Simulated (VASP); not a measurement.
# PbI2 in VASP: a series of runs

Runs on PbI2. Level: PBEsol. Tasks: single point.

Everything below comes from runs of VASP 6.6.1. Logs are shortened: lines on timing, memory, paths and dates and some standing lists are left out, and cuts for length are marked.

## 1. The cell of the first run

Symmetry: P-3m1, No. 164, trigonal system. The conventional cell has a = 4.555 Å, b = 4.555 Å, c = 6.977 Å, α = 90.00°, β = 90.00°, γ = 120.00°. Within 4.2 Å of Pb (site symmetry -3m) lie 6 I at 3.21 Å. Within 4.3 Å of I (site symmetry 3m) lie 3 Pb at 3.21 Å and 3 I at 4.20 Å.

## 2. Single point, PBEsol

Contents of INCAR:

```
PREC = Accurate
ENCUT = 500
EDIFF = 1E-6
ISMEAR = -1
SIGMA = 0.05
LREAL = False
LASPH = True
NELM = 120
ALGO = Normal
ISIF = 2
LWAVE = False
LCHARG = False
GGA = PS
NBANDS = 21
GGA_COMPAT = False
```

Contents of KPOINTS:

```
Automatic mesh
0
Gamma
  7 7 4
```

Contents of POSCAR:

```
PbI2
1.0
    4.5550000000      0.0000000000      0.0000000000
   -2.2775000000      3.9447457142      0.0000000000
    0.0000000000      0.0000000000      6.9770000000
Pb I
1 2
Direct
    0.0000000000      0.0000000000      0.0000000000
    0.6666666667      0.3333333333      0.7350000000
    0.3333333333      0.6666666667      0.2650000000
```

Potentials or basis: VASP PAW PBE potentials, release 64 (Pb_d, I).

Command:

```sh
cat potpaw_PBE.64/Pb_d/POTCAR potpaw_PBE.64/I/POTCAR > POTCAR
mpirun -np 1 vasp_std > vasp.out
```

OUTCAR:

```text
PREC = Accurate
   ENCUT = 500
   EDIFF = 1E-6
   ISMEAR = -1
   LREAL = False
   LASPH = True
   NELM = 120
   ISIF = 2
   GGA = PS

 ion  position               nearest neighbor table
   1  0.000  0.000  0.000-   2 3.21   3 3.21   3 3.21   2 3.21   2 3.21   3 3.21
   2  0.667  0.333  0.735-   1 3.21   1 3.21   1 3.21
   3  0.333  0.667  0.265-   1 3.21   1 3.21   1 3.21

  LATTYP: Found a hexagonal cell.
 ALAT       =     4.5550000000
 C/A-ratio  =     1.5317233809

  Lattice vectors:

 A1 = (   4.5550000000,   0.0000000000,   0.0000000000)
 A2 = (  -2.2775000000,   3.9447457142,   0.0000000000)
 A3 = (   0.0000000000,   0.0000000000,   6.9770000000)

Analysis of symmetry for initial positions (statically):
=====================================================================
 Subroutine PRICEL returns:
 Original cell was already a primitive cell.

 Routine SETGRP: Setting up the symmetry group for a
 hexagonal supercell.

 Subroutine GETGRP returns: Found 12 space group operations
 (whereof 12 operations were pure point group operations)
 out of a pool of 24 trial point group operations.

The static configuration has the point symmetry D_3d.

Analysis of symmetry for dynamics (positions and initial velocities):
=====================================================================
 Subroutine PRICEL returns:
 Original cell was already a primitive cell.

 Routine SETGRP: Setting up the symmetry group for a
 hexagonal supercell.

 Subroutine GETGRP returns: Found 12 space group operations
 (whereof 12 operations were pure point group operations)
 out of a pool of 24 trial point group operations.

The dynamic configuration has the point symmetry D_3d.

 Subroutine INISYM returns: Found 12 space group operations
 (whereof 12 operations are pure point group operations),
 and found     1 'primitive' translations

----------------------------------------------------------------------------------------

                                     Primitive cell

  volume of cell :     125.3649

  direct lattice vectors                    reciprocal lattice vectors
     4.555000000  0.000000000  0.000000000     0.219538968  0.126750882  0.000000000
    -2.277500000  3.944745714  0.000000000     0.000000000  0.253501765  0.000000000
     0.000000000  0.000000000  6.977000000     0.000000000  0.000000000  0.143328078

  length of vectors
     4.555000000  4.555000000  6.977000000     0.253501765  0.253501765  0.143328078

  position of ions in fractional coordinates (direct lattice)
     0.000000000  0.000000000  0.000000000
     0.666666667  0.333333333  0.735000000
     0.333333333  0.666666667  0.265000000

  ion indices of the primitive-cell ions
   primitive index   ion index
                 1           1
                 2           2
                 3           3

----------------------------------------------------------------------------------------

 KPOINTS: Automatic mesh

Automatic generation of k-mesh.
 Grid dimensions read from file:
 generate k-points for:    7    7    4

 Generating k-lattice:

  Cartesian coordinates                     Fractional coordinates (reciprocal lattice)
     0.031362710  0.018107269  0.000000000     0.142857143  0.000000000  0.000000000
     0.000000000  0.036214538  0.000000000     0.000000000  0.142857143  0.000000000
     0.000000000  0.000000000  0.035832019     0.000000000  0.000000000  0.250000000

  Length of vectors
     0.036214538  0.036214538  0.035832019

  Shift w.r.t. Gamma in fractional coordinates (k-lattice)
     0.000000000  0.000000000  0.000000000

 Subroutine IBZKPT returns following result:
 ===========================================

 Found     28 irreducible k-points:

 Following reciprocal coordinates:
            Coordinates               Weight
  0.000000  0.000000  0.000000      1.000000
  0.142857  0.000000  0.000000      6.000000
  0.285714  0.000000  0.000000      6.000000
  0.428571 -0.000000  0.000000      6.000000
  0.142857  0.142857  0.000000      6.000000
  0.285714  0.142857  0.000000     12.000000
[... 16 lines left out ...]
  0.285714  0.000000  0.500000      6.000000
  0.428571 -0.000000  0.500000      6.000000
 [... further k-points ...]
   k-points           NKPTS =     28   k-points in BZ     NKDIM =     28   number of bands    NBANDS=     21
   number of dos      NEDOS =    301   number of ions     NIONS =      3
   total plane-waves  NPLWV =  69984
   dimension x,y,z NGX =    36 NGY =   36 NGZ =   54
   dimension x,y,z NGXF=    72 NGYF=   72 NGZF=  108
   ions per type =               1   2
   NGX,Y,Z   is equivalent  to a cutoff of  13.14, 13.14, 12.87 a.u.
   NGXF,Y,Z  is equivalent  to a cutoff of  26.28, 26.28, 25.73 a.u.
 SYSTEM =  unknown system
   PREC   = accura    normal or accurate (medium, high low for compatibility)
   ISTART =      0    job   : 0-new  1-cont  2-samecut
   ICHARG =      2    charge: 1-file 2-atom 10-const
   ISPIN  =      1    spin polarized calculation?
   LNONCOLLINEAR =      F non collinear calculations
   LSORBIT =      F    spin-orbit coupling
   LASPH  =      T    aspherical Exc in radial PAW
   ENCUT  =  500.0 eV  36.75 Ry    6.06 a.u.   8.30  8.30 12.72*2*pi/ulx,y,z
   NELM   =    120;   NELMIN=  2; NELMDL= -5     # of ELM steps
   EDIFF  = 0.1E-05   stopping-criterion for ELM
   LREAL  =      F    real-space projection
   EDIFFG = 0.1E-04   stopping-criterion for IOM
   NSW    =      0    number of steps for IOM
   IBRION =     -1    ionic relax: 0-MD 1-quasi-New 2-CG
   NFREE  =      0    steps in history (QN), initial steepest desc. (CG)
   ISIF   =      2    stress and relaxation
   ISYM   =      2    0-nonsym 1-usesym 2-fastsym
   POTIM  = 0.5000    time-step for ionic-motion
   TEBEG  =    0.0;   TEEND  =   0.0 temperature during run
   PSTRESS=    0.0 pullay stress
   NELECT =      28.0000    total number of electrons
   NUPDOWN=      -1.0000    fix difference up-down
   EMIN   =  10.00;   EMAX   =-10.00  energy-range for DOS
   EFERMI =   0.00;   METHOD = LEGACY
   ISMEAR =    -1;   SIGMA  =   0.05  broadening in eV -4-tet -1-fermi 0-gaus
   EFERMI_NEDOS =   21; number of points for ismear=-14 and -15
   IALGO  =     38    algorithm
   IMIX   =      4    mixing-type and parameters
     AMIX     =   0.40;   BMIX     =  1.00
     AMIX_MAG =   1.60;   BMIX_MAG =  1.00
  volume/ion in A,a.u.               =      41.79       282.00
  Fermi-wavevector in a.u.,A,eV,Ry     =   0.993273  1.877015 13.423400  0.986592
  Thomas-Fermi vector in A             =   2.125144
   LORBIT       =      0    0 simple, 1 ext, 2 COOP (PROOUT), +10 PAW based schemes
   GGA     = PS    functional components
   LHFCALC =     F    Hartree Fock is set to
   AEXX    =    0.0000 exact exchange contribution
   IVDW    =     0    specifies the selected vdW correction
   LEPSILON=     F    determine dielectric tensor
   LRPA    =     F    only Hartree local field effects (RPA)
 non-spin polarized calculation
  energy-cutoff  :      500.00
  volume of cell :      125.36
 maximum number of plane-waves:      3201
 NGX is ok and might be reduce to    36
   NGX = 17   NGY = 17   NGZ = 25

 number of electron      28.0000001 magnetization

 Free energy of the ion-electron system (eV)
  ---------------------------------------------------
  ext. energy  EPLUGINS =         0.00000000
  ---------------------------------------------------
  free energy    TOTEN  =        -9.33742542 eV

  energy without entropy =       -9.33742542  energy(sigma->0) =       -9.33742542

 E-fermi :   3.5907     XC(G=0):  -8.3151

 val. band max:        2.5540537443   @ k =   0.0000   0.0000   0.5000
 cond. band min:       4.6692807994   @ k =   0.0000   0.0000   0.5000
 fundamental gap:      2.1152270551
 Fermi energy:         3.5907423351

 k-point     1 :       0.0000    0.0000    0.0000
  band No.  band energies     occupation
      1     -13.4783      2.00000
      2     -13.4783      2.00000
      3     -13.4632      2.00000
      4     -13.4541      2.00000
      5     -13.4541      2.00000
      6      -9.6996      2.00000
[... 13 lines left out ...]
     20      10.2913      0.00000
     21      10.3809      0.00000

 k-point     2 :       0.1429    0.0000    0.0000
  band No.  band energies     occupation
      1     -13.4863      2.00000
      2     -13.4760      2.00000
      3     -13.4610      2.00000
      4     -13.4553      2.00000
      5     -13.4527      2.00000
      6      -9.6065      2.00000
[... 13 lines left out ...]
     20       9.7165      0.00000
     21      10.4414      0.00000

 k-point     3 :       0.2857    0.0000    0.0000
  band No.  band energies     occupation
      1     -13.5053      2.00000
      2     -13.4730      2.00000
      3     -13.4608      2.00000
      4     -13.4523      2.00000
      5     -13.4475      2.00000
      6      -9.3623      2.00000
[... 13 lines left out ...]
     20      10.4755      0.00000
     21      10.9184      0.00000

 k-point     4 :       0.4286   -0.0000    0.0000
  band No.  band energies     occupation
      1     -13.5207      2.00000
      2     -13.4723      2.00000
      3     -13.4628      2.00000
      4     -13.4473      2.00000
      5     -13.4417      2.00000
      6      -9.0937      2.00000
[... 13 lines left out ...]
     20      11.2242      0.00000
     21      12.0698      0.00000

 k-point     5 :       0.1429    0.1429    0.0000
  band No.  band energies     occupation
      1     -13.4978      2.00000
      2     -13.4759      2.00000
      3     -13.4578      2.00000
      4     -13.4567      2.00000
      5     -13.4487      2.00000
      6      -9.4368      2.00000
[... 13 lines left out ...]
     20      10.3082      0.00000
     21      10.8211      0.00000
[... 382 lines left out ...]
     20       9.7977      0.00000
     21      10.4327      0.00000

 k-point    22 :       0.1429    0.0000    0.5000
  band No.  band energies     occupation
      1     -13.4865      2.00000
      2     -13.4760      2.00000
      3     -13.4609      2.00000
      4     -13.4554      2.00000
      5     -13.4528      2.00000
      6      -9.4456      2.00000
[... 13 lines left out ...]
     20      10.1278      0.00000
     21      10.2939      0.00000

 k-point    23 :       0.2857    0.0000    0.5000
  band No.  band energies     occupation
      1     -13.5056      2.00000
      2     -13.4730      2.00000
      3     -13.4608      2.00000
      4     -13.4522      2.00000
      5     -13.4475      2.00000
      6      -9.2278      2.00000
[... 13 lines left out ...]
     20      10.1668      0.00000
     21      10.6984      0.00000

 k-point    24 :       0.4286   -0.0000    0.5000
  band No.  band energies     occupation
      1     -13.5211      2.00000
      2     -13.4723      2.00000
      3     -13.4628      2.00000
      4     -13.4472      2.00000
      5     -13.4417      2.00000
      6      -9.0074      2.00000
[... 13 lines left out ...]
     20      10.5841      0.00000
     21      11.0357      0.00000

 [... further k-points ...]

------------------------ aborting loop because EDIFF is reached ----------------------------------------

  FORCE on cell =-STRESS in cart. coord.  units (eV):
  Direction    XX          YY          ZZ          XY          YZ          ZX
  --------------------------------------------------------------------------------------
  -------------------------------------------------------------------------------------
  Total        0.0008806      0.0008806      0.1153522      0.0000000      0.0000000      0.0000000
  in kB        0.0112542      0.0112542      1.4742138      0.0000000      0.0000000      0.0000000
  external PRESSURE =       0.4989074 kB  Pullay stress =       0.0000000 kB

 VOLUME and BASIS-vectors are now :
 -----------------------------------------------------------------------------
  energy-cutoff  :      500.00
  volume of cell :      125.36
      direct lattice vectors                 reciprocal lattice vectors
     4.555000000  0.000000000  0.000000000     0.219538968  0.126750882  0.000000000
    -2.277500000  3.944745714  0.000000000     0.000000000  0.253501765  0.000000000
     0.000000000  0.000000000  6.977000000     0.000000000  0.000000000  0.143328078

 POSITION                                       TOTAL-FORCE (eV/Angst)
 -----------------------------------------------------------------------------------
      0.00000      0.00000      0.00000        -0.000000      0.000000      0.000000
      2.27750      1.31492      5.12809        -0.000000      0.000000     -0.010480
     -0.00000      2.62983      1.84891         0.000000     -0.000000      0.010480
 -----------------------------------------------------------------------------------
    total drift:                               -0.000000     -0.000000      0.000000

  FREE ENERGIE OF THE ION-ELECTRON SYSTEM (eV)
  ---------------------------------------------------
  free  energy   TOTEN  =        -9.3374254235 eV

  energy  without entropy=       -9.3374254234  energy(sigma->0) =       -9.33742542
```

Wall time 69 s (1 thread of AMD EPYC 7R43 (Zen 3), shared host); peak memory 0.23 GiB.

What came out:

| Property | Result |
| --- | --- |
| Free energy | -9.3374 eV |
| Pressure | 0.0 GPa |
| Largest force | 0.010 eV/Å |
| Band gap on the k mesh | 2.12 eV |

Forces on the atoms (eV/Å):
```
Pb   0.000  0.000  0.000
I    0.000  0.000 -0.010
I    0.000  0.000  0.010
```

Caveat: the PAW data sets were made with another functional, which shifts forces and pressure a little; spin-orbit coupling is left out, which moves the levels of the heavy elements; an odd mesh through Γ misses points on the zone boundary, where band edges can lie; this functional lacks dispersion, which binds the layers, so the pressure and a relaxed spacing across them are unreliable.

(Continued in part 2 of 2.)
